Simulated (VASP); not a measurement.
A run of VASP 6.6.1 is set up as follows.

The input INCAR:

```
SYSTEM = W
PREC = Accurate
ENCUT = 400
EDIFF = 1E-6
ISMEAR = -1
SIGMA = 0.1
LREAL = .FALSE.
LASPH = .TRUE.
NELM = 120
ALGO = Normal
ISIF = 2
LWAVE = .FALSE.
LCHARG = .FALSE.
GGA = PS
NBANDS = 58
GGA_COMPAT = .FALSE.
```

The input KPOINTS:

```
regular mesh
0
G
  2 2 2
  0 0 0
```

Contents of POSCAR:

```
W
1.0
   -3.1646900000      3.1646900000      3.1646900000
    3.1646900000     -3.1646900000      3.1646900000
    3.1646900000      3.1646900000     -3.1646900000
W
7
Direct
   -0.0007327732     -0.0007327732      0.0613959029
   -0.0002785423      0.4999292190      0.0116932464
    0.0000459761      0.5502208747      0.5118940560
    0.4999292190     -0.0002785423      0.0116932464
    0.5502208747      0.0000459761      0.5118940560
    0.4505964249      0.4505964249     -0.0376422335
    0.5002189788      0.5002189788      0.5124053225
```

Potentials or basis: VASP PAW PBE potentials, release 64 (W_sv).

Command:

```sh
$ cat potpaw_PBE.64/W_sv/POTCAR > POTCAR
$ mpirun -np 1 vasp_std > vasp.out
```

Q: Predict the pressure.

A: -13.2 GPa.

Q: What does it give for the band gap on the k mesh?

A: Zero (bands 49 and 50 overlap by 0.83 eV).

Q: What does it give for the largest force?

A: 0.074 eV/Å.

Forces on the atoms (eV/Å):
```
W   -0.008 -0.008  0.073
W   -0.002  0.037  0.008
W   -0.041  0.027 -0.044
W    0.037 -0.002  0.008
W    0.027 -0.041 -0.044
W    0.029  0.029 -0.003
W   -0.042 -0.042  0.001
```

Caveat: the k points lie up to 0.70 Å⁻¹ apart, too coarse for converged energies and pressures of a metal; the PAW data sets were made with another functional, which shifts forces and pressure a little; spin-orbit coupling is left out, which moves the levels of the heavy elements.

Timing: the PBEsol single point behind this (7 atoms in its input) took 52 s of wall time on one MPI rank of Intel Xeon (Emerald Rapids). The host was shared with other jobs.
